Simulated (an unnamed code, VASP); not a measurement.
## TiP in VASP and in the unnamed code

File POSCAR:

```
TiP
1.0
    0.0000000000      2.7500112965      2.7500112965
    2.7500112965      0.0000000000      2.7500112965
    2.7500112965      2.7500112965      0.0000000000
Ti P
1 1
Direct
    0.0000000000      0.0000000000      0.0000000000
    0.2500000000      0.2500000000      0.2500000000
```

INCAR.step1

```
  PREC = Accurate
  ENCUT = 550
  ISMEAR = 0
  SIGMA = 0.05
  LREAL = F
  LASPH = T
  NELM = 120
  NBANDS = 16
  GGA = PE
  ALGO = Normal
  EDIFF = 1E-5
  LWAVE = T
  LCHARG = F
  GGA_COMPAT = F
```

INCAR.step2

```
  PREC = Accurate
  ENCUT = 550
  EDIFF = 1E-6
  ISMEAR = 0
  SIGMA = 0.05
  LREAL = F
  LASPH = T
  NELM = 120
  ALGO = Normal
  ISIF = 2
  LWAVE = F
  LCHARG = T
  METAGGA = R2SCAN
  LMIXTAU = T
  LELF = T
  LVHAR = T
  NBANDS = 16
  ISTART = 1
  GGA_COMPAT = F
```

The input KPOINTS:

```
regular mesh
0
Gamma
  10 10 10
```

Input for the unnamed code:

```yaml
crystal:
  lattice:
    - [0.0, 2.7500112965, 2.7500112965]
    - [2.7500112965, 0.0, 2.7500112965]
    - [2.7500112965, 2.7500112965, 0.0]
  atoms:
    - { symbol: Ti, position: [0.0, 0.0, 0.0] }
    - { symbol: P, position: [0.25, 0.25, 0.25] }
basis:
  ecutwfc: 500
  ecutrho_ratio: 4
kpoints:
  mp_grid: { grid: [10, 10, 10] }
hamiltonian:
  xc: r2scan
scf:
  occupations: { method: gaussian, width: 0.05 }
output:
  forces: true
  stress: true
  eigenvalues: true
```

Alike in both runs: task single point; functional r2SCAN; k mesh 10 × 10 × 10; occupations gaussian, width 0.05 eV; no spin polarisation.

```csv
,VASP,unnamed code
version,VASP 6.6.1,unnamed code
potentials or method,"VASP PAW PBE potentials, release 64 (Ti_sv, P)","scalar-relativistic, plane waves, PAW"
plane-wave cutoff (eV),550,500
valence electrons in the cell,17,17
```

VASP gave:

```
gap on the k mesh at the Fermi level (eV) : none
pressure (GPa)                            : 2.1
```

**Question.** What did the unnamed code give for the same quantities?

**Answer.** gap on the k mesh at the Fermi level (eV): none; pressure (GPa): 1.9.

VASP's potentials were made for PBE, not for r2SCAN. A gap of «none» marks a metal or a gap that the smearing closes.

Run times:

|  | VASP | unnamed code |
| --- | --- | --- |
| wall time | not given | 3.7 s |
| run on | 1 core | 2 threads |
| processor | Intel Xeon (Emerald Rapids) | Arm Neoverse V1 |
| launch command | `mpirun -np 1 vasp_std > vasp.out` | `dft run input.yaml --threads 2 --pin off --max-ram 2662MiB --backend cpu --events-out ev --progress --plain --runs-dir out` |

Each time is that of a single run on a shared host, so it is rough. A run may also have computed things that aren't shown. The unnamed code was a development build.
